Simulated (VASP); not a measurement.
# CoSi2 in VASP: notebook

CoSi2 is run at these levels: PBEsol; tasks: single point.

All numbers are computed with VASP 6.6.1; they aren't measurements. Logs are shortened: lines on timing, memory, paths and dates and some standing lists are left out, and cuts for length are marked.

**1. The cell of the first run**

The structure is cubic, space group Fm-3m (No. 225). The conventional cell has a = 5.313 Å, b = 5.313 Å, c = 5.313 Å, α = 90.00°, β = 90.00°, γ = 90.00°. Within 3.0 Å of Co (site symmetry m-3m) lie 8 Si at 2.30 Å. Within 3.0 Å of Si (site symmetry -43m) lie 4 Co at 2.30 Å and 6 Si at 2.66 Å.

**2. Single point, PBEsol**

Contents of INCAR:

```
SYSTEM = CoSi2
PREC = Accurate
ENCUT = 520
EDIFF = 1E-6
ISMEAR = 0
SIGMA = 0.15
LREAL = .FALSE.
LASPH = .TRUE.
NELM = 60
ALGO = Normal
ISIF = 2
LWAVE = .FALSE.
LCHARG = .FALSE.
GGA = PS
NBANDS = 36
```

Contents of KPOINTS:

```
regular mesh
0
G
  14 14 5
  0 0 0
```

Contents of POSCAR:

```
CoSi2
1.0
    2.6562539695     -2.6562539695      0.0000000000
    2.6562539695      0.0000000000     -2.6562539695
    5.3125079389      5.3125079389      5.3125079389
Co Si
3 6
Direct
    1.0000000000      0.0000000000      0.0000000000
    0.3333333333      0.3333333333      0.6666666667
    0.6666666667      0.6666666667      0.3333333333
    0.6666666667      0.6666666667      0.5833333333
    1.0000000000      0.0000000000      0.2500000000
    0.3333333333      0.3333333333      0.9166666667
    0.6666666667      0.6666666667      0.0833333333
    1.0000000000      1.0000000000      0.7500000000
    0.3333333333      0.3333333333      0.4166666667
```

Potentials or basis: VASP PAW PBE potentials, release 64 (Co, Si).

The run is started by

```bash
cat potpaw_PBE.64/Co/POTCAR potpaw_PBE.64/Si/POTCAR > POTCAR
mpirun -np 1 vasp_std > vasp.out
```

OUTCAR:

```text
SYSTEM = CoSi2
   PREC = Accurate
   ENCUT = 520
   EDIFF = 1E-6
   ISMEAR = 0
   LREAL = .FALSE.
   LASPH = .TRUE.
   NELM = 60
   ISIF = 2
   GGA = PS

 ion  position               nearest neighbor table
   1  0.000  0.000  0.000-   6 2.30   7 2.30   5 2.30   8 2.30   7 2.30   7 2.30   6 2.30   6 2.30

   2  0.333  0.333  0.667-   8 2.30   6 2.30   9 2.30   8 2.30   8 2.30   4 2.30   4 2.30   4 2.30

   3  0.667  0.667  0.333-   5 2.30   4 2.30   7 2.30   9 2.30   9 2.30   5 2.30   5 2.30   9 2.30

   4  0.667  0.667  0.583-   3 2.30   2 2.30   2 2.30   2 2.30   9 2.66   9 2.66   8 2.66   9 2.66
                             8 2.66   8 2.66
   5  0.000  0.000  0.250-   3 2.30   1 2.30   3 2.30   3 2.30   7 2.66   9 2.66   7 2.66   7 2.66
                             9 2.66   9 2.66
   6  0.333  0.333  0.917-   1 2.30   2 2.30   1 2.30   1 2.30   7 2.66   7 2.66   7 2.66   8 2.66
                             8 2.66   8 2.66
   7  0.667  0.667  0.083-   1 2.30   3 2.30   1 2.30   1 2.30   6 2.66   6 2.66   5 2.66   6 2.66
                             5 2.66   5 2.66
   8  0.000  0.000  0.750-   2 2.30   1 2.30   2 2.30   2 2.30   4 2.66   6 2.66   4 2.66   6 2.66
                             4 2.66   6 2.66
   9  0.333  0.333  0.417-   2 2.30   3 2.30   3 2.30   3 2.30   4 2.66   4 2.66   4 2.66   5 2.66
                             5 2.66   5 2.66

  LATTYP: Found a hexagonal cell.
 ALAT       =     3.7565103888
 C/A-ratio  =     2.4494897427

  Lattice vectors:

 A1 = (  -2.6562539695,   0.0000000000,   2.6562539695)
 A2 = (   2.6562539695,  -2.6562539695,   0.0000000000)
 A3 = (   5.3125079389,   5.3125079389,   5.3125079389)

Analysis of symmetry for initial positions (statically):
=====================================================================
 Subroutine PRICEL returns following result:

  LATTYP: Found a face centered cubic cell.
 ALAT       =     5.3125079387

  Lattice vectors:

 A1 = (  -2.6562539695,  -2.6562539692,   0.0000000003)
 A2 = (  -0.0000000000,  -2.6562539687,   2.6562539703)
 A3 = (  -2.6562539695,   0.0000000000,   2.6562539695)

   3 primitive cells build up your supercell.

 Routine SETGRP: Setting up the symmetry group for a
 hexagonal supercell.

 Subroutine GETGRP returns: Found 12 space group operations
 (whereof 12 operations were pure point group operations)
 out of a pool of 24 trial point group operations.

The static configuration has the point symmetry D_3d.

Analysis of symmetry for dynamics (positions and initial velocities):
=====================================================================
 Subroutine PRICEL returns following result:

  LATTYP: Found a face centered cubic cell.
 ALAT       =     5.3125079387

  Lattice vectors:

 A1 = (  -2.6562539695,  -2.6562539692,   0.0000000003)
 A2 = (  -0.0000000000,  -2.6562539687,   2.6562539703)
 A3 = (  -2.6562539695,   0.0000000000,   2.6562539695)

   3 primitive cells build up your supercell.

 Routine SETGRP: Setting up the symmetry group for a
 hexagonal supercell.

 Subroutine GETGRP returns: Found 12 space group operations
 (whereof 12 operations were pure point group operations)
 out of a pool of 24 trial point group operations.

The dynamic configuration has the point symmetry D_3d.

 Subroutine INISYM returns: Found 12 space group operations
 (whereof 12 operations are pure point group operations),
 and found     3 'primitive' translations

----------------------------------------------------------------------------------------

                                     Primitive cell

  volume of cell :      37.4834

  direct lattice vectors                    reciprocal lattice vectors
    -2.656253969 -2.656253969  0.000000000    -0.188235013 -0.188235013 -0.188235013
    -0.000000000 -2.656253969  2.656253970     0.188235013 -0.188235013  0.188235013
    -2.656253969  0.000000000  2.656253969    -0.188235013  0.188235013  0.188235013

  length of vectors
     3.756510389  3.756510389  3.756510389     0.326032606  0.326032606  0.326032606

  position of ions in fractional coordinates (direct lattice)
     0.000000000  0.000000000  0.000000000
     0.250000000  0.250000000  0.250000000
     0.750000000  0.750000000  0.750000000

  ion indices of the primitive-cell ions
   primitive index   ion index
                 1           1
                 2           5
                 3           8

----------------------------------------------------------------------------------------

 KPOINTS: regular mesh

Automatic generation of k-mesh.
 Grid dimensions read from file:
 generate k-points for:   14   14    5

 Generating k-lattice:

  Cartesian coordinates                     Fractional coordinates (reciprocal lattice)
     0.008963572 -0.017927144  0.008963572     0.071428571  0.000000000  0.000000000
     0.008963572  0.008963572 -0.017927144     0.000000000  0.071428571  0.000000000
     0.012549001  0.012549001  0.012549001     0.000000000  0.000000000  0.200000000

  Length of vectors
     0.021956178  0.021956178  0.021735507

  Shift w.r.t. Gamma in fractional coordinates (k-lattice)
     0.000000000  0.000000000  0.000000000

 Subroutine IBZKPT returns following result:
 ===========================================

 Found    104 irreducible k-points:

 Following reciprocal coordinates:
            Coordinates               Weight
  0.000000  0.000000  0.000000      1.000000
  0.071429  0.000000  0.000000      6.000000
  0.142857  0.000000  0.000000      6.000000
  0.214286  0.000000  0.000000      6.000000
  0.285714  0.000000  0.000000      6.000000
  0.357143  0.000000  0.000000      6.000000
[... 16 lines left out ...]
 -0.428571  0.285714  0.000000      6.000000
 -0.357143  0.285714  0.000000      6.000000
 [... further k-points ...]
   k-points           NKPTS =    104   k-points in BZ     NKDIM =    104   number of bands    NBANDS=     36
   number of dos      NEDOS =    301   number of ions     NIONS =      9
   total plane-waves  NPLWV =  54880
   dimension x,y,z NGX =    28 NGY =   28 NGZ =   70
   dimension x,y,z NGXF=    56 NGYF=   56 NGZF=  140
   ions per type =               3   6
   NGX,Y,Z   is equivalent  to a cutoff of  12.39, 12.39, 12.65 a.u.
   NGXF,Y,Z  is equivalent  to a cutoff of  24.78, 24.78, 25.29 a.u.
 SYSTEM =  CoSi2
   PREC   = accura    normal or accurate (medium, high low for compatibility)
   ISTART =      0    job   : 0-new  1-cont  2-samecut
   ICHARG =      2    charge: 1-file 2-atom 10-const
   ISPIN  =      1    spin polarized calculation?
   LNONCOLLINEAR =      F non collinear calculations
   LSORBIT =      F    spin-orbit coupling
   LASPH  =      T    aspherical Exc in radial PAW
   ENCUT  =  520.0 eV  38.22 Ry    6.18 a.u.   6.98  6.98 17.11*2*pi/ulx,y,z
   NELM   =     60;   NELMIN=  2; NELMDL= -5     # of ELM steps
   EDIFF  = 0.1E-05   stopping-criterion for ELM
   LREAL  =      F    real-space projection
[... 7 lines left out ...]
   TEBEG  =    0.0;   TEEND  =   0.0 temperature during run
   PSTRESS=    0.0 pullay stress
   NELECT =      51.0000    total number of electrons
   NUPDOWN=      -1.0000    fix difference up-down
   EMIN   =  10.00;   EMAX   =-10.00  energy-range for DOS
   EFERMI =   0.00;   METHOD = LEGACY
   ISMEAR =     0;   SIGMA  =   0.15  broadening in eV -4-tet -1-fermi 0-gaus
   EFERMI_NEDOS =   21; number of points for ismear=-14 and -15
   IALGO  =     38    algorithm
   IMIX   =      4    mixing-type and parameters
     AMIX     =   0.40;   BMIX     =  1.00
     AMIX_MAG =   1.60;   BMIX_MAG =  1.00
  volume/ion in A,a.u.               =      12.49        84.32
  Fermi-wavevector in a.u.,A,eV,Ry     =   1.257800  2.376897 21.525240  1.582060
  Thomas-Fermi vector in A             =   2.391441
   LORBIT       =      0    0 simple, 1 ext, 2 COOP (PROOUT), +10 PAW based schemes
   GGA     = PS    functional components
   LHFCALC =     F    Hartree Fock is set to
   AEXX    =    0.0000 exact exchange contribution
   IVDW    =     0    specifies the selected vdW correction
   LEPSILON=     F    determine dielectric tensor
   LRPA    =     F    only Hartree local field effects (RPA)
 non-spin polarized calculation
 Gauss-broadening in eV      SIGMA  =   0.15
  energy-cutoff  :      520.00
  volume of cell :      112.45
 maximum number of plane-waves:      3051
   NGX = 13   NGY = 13   NGZ = 35

 number of electron      51.0000003 magnetization

 Free energy of the ion-electron system (eV)
  ---------------------------------------------------
  ext. energy  EPLUGINS =         0.00000000
  ---------------------------------------------------
  free energy    TOTEN  =       -62.96537239 eV

  energy without entropy =      -62.93219275  energy(sigma->0) =      -62.94878257

 E-fermi :  10.3214     XC(G=0): -11.9678

 val. band max:       10.3145922202   @ k =   0.1429   0.2143   0.4000
 cond. band min:      10.3322481849   @ k =   0.2143   0.2857   0.2000
 fundamental gap:      0.0176559647
 Fermi energy:        10.3214019995

 k-point     1 :       0.0000    0.0000    0.0000
  band No.  band energies     occupation
      1      -2.9805      2.00000
      2      -1.3031      2.00000
      3      -1.3031      2.00000
      4       3.0816      2.00000
      5       3.0816      2.00000
      6       6.1376      2.00000
[... 28 lines left out ...]
     35      14.0342      0.00000
     36      14.0342      0.00000

 k-point     2 :       0.0714    0.0000    0.0000
  band No.  band energies     occupation
      1      -2.9102      2.00000
      2      -1.2357      2.00000
      3      -1.2356      2.00000
      4       3.1147      2.00000
      5       3.1183      2.00000
      6       5.9818      2.00000
[... 28 lines left out ...]
     35      14.4558      0.00000
     36      14.7443      0.00000
[... 817 lines left out ...]
     35      16.0243      0.00000
     36      16.0874      0.00000

 k-point    24 :      -0.3571    0.2857    0.0000
  band No.  band energies     occupation
      1       1.0021      2.00000
      2       1.0021      2.00000
      3       1.7893      2.00000
      4       1.8441      2.00000
      5       2.1210      2.00000
      6       2.1210      2.00000
[... 28 lines left out ...]
     35      16.9207      0.00000
     36      16.9207      0.00000

 [... further k-points ...]
[... 5 lines left out ...]
  --------------------------------------------------------------------------------------
  -------------------------------------------------------------------------------------
  Total        0.1150073      0.1150073      0.1150073      0.0162095      0.0162095      0.0162095
  in kB        1.6386117      1.6386117      1.6386117      0.2309505      0.2309505      0.2309505
  external PRESSURE =       1.6386117 kB  Pullay stress =       0.0000000 kB

 VOLUME and BASIS-vectors are now :
 -----------------------------------------------------------------------------
  energy-cutoff  :      520.00
  volume of cell :      112.45
      direct lattice vectors                 reciprocal lattice vectors
     2.656253969 -2.656253969  0.000000000     0.125490009 -0.250980017  0.125490009
     2.656253969  0.000000000 -2.656253969     0.125490009  0.125490009 -0.250980017
     5.312507939  5.312507939  5.312507939     0.062745004  0.062745004  0.062745004

 POSITION                                       TOTAL-FORCE (eV/Angst)
 -----------------------------------------------------------------------------------
      0.00000      0.00000      0.00000         0.000000     -0.000000      0.000000
      5.31251      2.65625      2.65625         0.000000     -0.000000      0.000000
      5.31251     -0.00000     -0.00000         0.000000     -0.000000     -0.000000
      6.64063      1.32813      1.32813        -0.005139     -0.005139     -0.005139
      1.32813      1.32813      1.32813        -0.005139     -0.005139     -0.005139
      6.64063      3.98438      3.98438        -0.005139     -0.005139     -0.005139
      3.98438     -1.32813     -1.32813         0.005139      0.005139      0.005139
      3.98438      3.98438      3.98438         0.005139      0.005139      0.005139
      3.98438      1.32813      1.32813         0.005139      0.005139      0.005139
 -----------------------------------------------------------------------------------
    total drift:                                0.000000      0.000000     -0.000000

  FREE ENERGIE OF THE ION-ELECTRON SYSTEM (eV)
  ---------------------------------------------------
  free  energy   TOTEN  =       -62.9653723857 eV

  energy  without entropy=      -62.9321927480  energy(sigma->0) =      -62.94878257
```

Run time: 7.5 min. Hardware: 1 thread of Intel Xeon Platinum 8259CL at 2.50GHz (Skylake/Cascade Lake), shared host; peak memory 0.44 GiB.

Results:

| Property | Result |
| --- | --- |
| Free energy | -62.9654 eV |
| Pressure | 0.2 GPa |
| Band gap on the k mesh | zero (an odd number of electrons rules out a gap without spin polarisation) |

Levels at points of the mesh, in eV from the Fermi level:
| k point | band 24 | band 25 | band 26 | band 27 | band 28 | band 29 |
| --- | --- | --- | --- | --- | --- | --- |
| (0.00, 0.00, 0.00) | 0.48 | 1.04 | 2.72 | 2.72 | 3.44 | 3.44 |
| (0.50, 0.00, 0.00) | -0.81 | -0.81 | -0.62 | -0.62 | 1.69 | 2.21 |

Caveat: the PAW data sets were made with another functional, which shifts forces and pressure a little; an odd number of electrons without spin polarisation forces a metal; a magnetic or distorted state may lie lower. Spin polarisation is off, so any magnetic state and its effect on volume and gap are missing.

**3. Single point, PBEsol**

Contents of INCAR:

```
  PREC = Accurate
  ENCUT = 520
  EDIFF = 1E-6
  ISMEAR = 0
  SIGMA = 0.15
  LREAL = False
  LASPH = True
  NELM = 80
  ALGO = Normal
  ISIF = 2
  LWAVE = False
  LCHARG = False
  GGA = PS
  NBANDS = 46
```

Contents of KPOINTS:

```
regular mesh
0
Gamma
  12 12 5
```

Contents of POSCAR:

```
CoSi2
1.0
   -2.6562539695     -2.6562539695      0.0000000000
    2.6562539695     -2.6562539695      0.0000000000
    0.0000000000      0.0000000000     10.6250158778
Co Si
4 8
Direct
    0.5000000000      0.5000000000      0.2500000000
    0.0000000000      0.0000000000      0.5000000000
    0.5000000000      0.5000000000      0.7500000000
    0.0000000000      0.0000000000      0.0000000000
    0.5000000000      0.0000000000      0.1250000000
    0.0000000000      0.5000000000      0.3750000000
    0.5000000000      0.0000000000      0.6250000000
    0.0000000000      0.5000000000      0.8750000000
    0.5000000000      0.0000000000      0.3750000000
    0.0000000000      0.5000000000      0.6250000000
    0.5000000000      0.0000000000      0.8750000000
    0.0000000000      0.5000000000      0.1250000000
```

Potentials or basis: VASP PAW PBE potentials, release 64 (Co, Si).

The run is started by

```bash
cat potpaw_PBE.64/Co/POTCAR potpaw_PBE.64/Si/POTCAR > POTCAR
mpirun -np 1 vasp_std > vasp.out
```

Wall time 11 min (1 thread of Intel Xeon Platinum 8259CL at 2.50GHz (Skylake/Cascade Lake), shared host); peak memory 0.52 GiB.

It converged, with:

```
Free energy            : -83.9513 eV
Pressure               : 0.2 GPa
Band gap on the k mesh : zero (bands 34 and 35 overlap by 2.51 eV)
```

Levels at points of the mesh, in eV from the Fermi level:
```
           k point  band 32  band 33  band 34  band 35  band 36  band 37
(0.00, 0.00, 0.00)    -0.23    -0.23     1.05     1.55     1.55     1.70
(0.50, 0.00, 0.00)    -0.46    -0.46    -0.46     0.31     0.31     2.56
(0.50, 0.50, 0.00)    -1.50    -1.37    -1.37    -0.69    -0.69     1.70
```

Caveat: the PAW data sets were made with another functional, which shifts forces and pressure a little. Spin polarisation is off, so any magnetic state and its effect on volume and gap are missing.

**4. Single point, PBEsol**

Contents of INCAR:

```
PREC = Accurate
ENCUT = 520
EDIFF = 1E-6
ISMEAR = 0
SIGMA = 0.1
LREAL = F
LASPH = T
NELM = 80
ALGO = Normal
ISIF = 2
LWAVE = F
LCHARG = T
GGA = PS
LELF = T
LVHAR = T
NBANDS = 26
```

Contents of KPOINTS:

```
Automatic mesh
0
Gamma
  10 10 8
```

Contents of POSCAR:

```
CoSi2
1.0
    2.6562539129      2.6562539129      0.0000000000
   -2.6562539129      2.6562539129      0.0000000000
    0.0000000000      0.0000000000      5.3125078258
Co Si
2 4
Direct
    0.0000000000      0.0000000000      0.0000000000
    0.5000000000      0.5000000000      0.5000000000
    0.0000000000      0.5000000000      0.7500000000
    0.5000000000      0.0000000000      0.7500000000
    0.5000000000      0.0000000000      0.2500000000
    0.0000000000      0.5000000000      0.2500000000
```

The run is started by

```bash
cat potpaw_PBE.64/Co/POTCAR potpaw_PBE.64/Si/POTCAR > POTCAR
mpirun -np 1 vasp_std > vasp.out
```

It took 1.9 min on 1 thread of Intel Xeon Platinum 8488C (Sapphire Rapids), shared host; peak memory 0.3 GiB.

It converged, with:

```yaml
Free_energy: -41.9724 eV
Pressure: 0.1 GPa
Band_gap_on_the_k_mesh: zero (bands 17 and 18 overlap by 3.18 eV)
```

Levels at points of the mesh, in eV from the Fermi level:
```csv
k point,band 15,band 16,band 17,band 18,band 19,band 20
"(0.00, 0.00, 0.00)",-1.38,1.04,1.69,2.90,3.44,3.44
"(0.50, 0.00, 0.00)",-1.12,-1.12,0.31,0.31,2.55,2.55
"(0.50, 0.50, 0.00)",-1.99,-1.99,-1.37,-1.37,1.70,1.70
"(0.00, 0.00, 0.50)",-0.32,-0.32,-0.23,-0.23,1.55,1.55
"(0.50, 0.00, 0.50)",-0.46,-0.46,-0.46,-0.46,2.74,2.74
"(0.50, 0.50, 0.50)",-1.50,-1.50,-0.69,-0.69,3.76,3.76
```

Caveat: the PAW data sets were made with another functional, which shifts forces and pressure a little.

**5. Single point, PBEsol (uniaxial strain along a: -3.0 %)**

Contents of INCAR:

```
SYSTEM = CoSi2
PREC = Accurate ; ENCUT = 520
EDIFF = 1E-7 ; ISMEAR = 0
SIGMA = 0.1 ; LREAL = .False.
LASPH = .True. ; NELM = 60
ALGO = Normal ; ISIF = 2
LWAVE = .False. ; LCHARG = .False.
GGA = PS ; NBANDS = 26
```

Contents of KPOINTS:

```
regular mesh
0
Gamma
  10 10 8
  0 0 0
```

Contents of POSCAR:

```
CoSi2
1.0
    2.5765662955      2.5765662955      0.0000000000
   -2.6761758173      2.6761758173      0.0000000000
    0.0000000000      0.0000000000      5.3523516345
Co Si
2 4
Direct
    0.0000000000      0.0000000000      0.0000000000
    0.5000000000      0.5000000000      0.5000000000
    0.0000000000      0.5000000000      0.7523820237
    0.5000000000      0.0000000000      0.7476179763
    0.5000000000      0.0000000000      0.2523820237
    0.0000000000      0.5000000000      0.2476179763
```

The run is started by

```bash
cat potpaw_PBE.64/Co/POTCAR potpaw_PBE.64/Si/POTCAR > POTCAR
mpirun -np 1 vasp_std > vasp.out
```

Run time: 3.2 min. Hardware: 1 thread of Intel Xeon Platinum 8488C (Sapphire Rapids), shared host; peak memory 0.38 GiB.

Results (log left out):

- Free energy: -41.9168 eV
- Pressure: 3.4 GPa
- Largest force: 0.225 eV/Å
- Band gap on the k mesh: zero (bands 17 and 18 overlap by 3.39 eV)

Forces on the atoms (eV/Å):
```
Co   0.000  0.000  0.000
Co   0.000  0.000  0.000
Si   0.000  0.000  0.225
Si   0.000  0.000 -0.225
Si   0.000  0.000  0.225
Si   0.000  0.000 -0.225
```

Stress tensor (GPa, compression positive):
```
3.92 5.13 0.00
5.13 3.92 0.00
0.00 0.00 2.29
```

Levels at points of the mesh, in eV from the Fermi level:
```csv
k point,band 14,band 15,band 16,band 17,band 18,band 19,band 20,band 21
"(0.00, 0.00, 0.00)",-1.98,-1.39,1.12,1.79,3.04,3.18,3.34,3.40
"(0.50, 0.00, 0.00)",-1.58,-1.25,-1.25,0.25,0.25,2.45,2.45,4.08
"(0.00, 0.50, 0.00)",-1.63,-1.17,-1.17,0.50,0.50,2.97,2.97,4.46
"(0.50, 0.50, 0.00)",-2.06,-1.96,-1.96,-1.41,-1.41,1.71,1.71,2.87
"(0.00, 0.00, 0.50)",-0.44,-0.39,-0.39,-0.18,-0.18,1.66,1.66,3.29
"(0.50, 0.00, 0.50)",-1.67,-0.63,-0.63,-0.51,-0.51,2.60,2.60,3.38
"(0.00, 0.50, 0.50)",-1.73,-0.60,-0.60,-0.14,-0.14,3.03,3.03,3.59
"(0.50, 0.50, 0.50)",-2.02,-1.50,-1.50,-0.75,-0.75,3.73,3.73,3.75
```

Caveat: the cell differs from its parent crystal (uniaxial strain along a: -3.0 %); the cell stands under pressure; the PAW data sets were made with another functional, which shifts forces and pressure a little. Spin polarisation is off, so any magnetic state and its effect on volume and gap are missing.

(Continued in part 2 of 2.)

The gap in the log of VASP goes by the Fermi energy; the results here count the filled bands.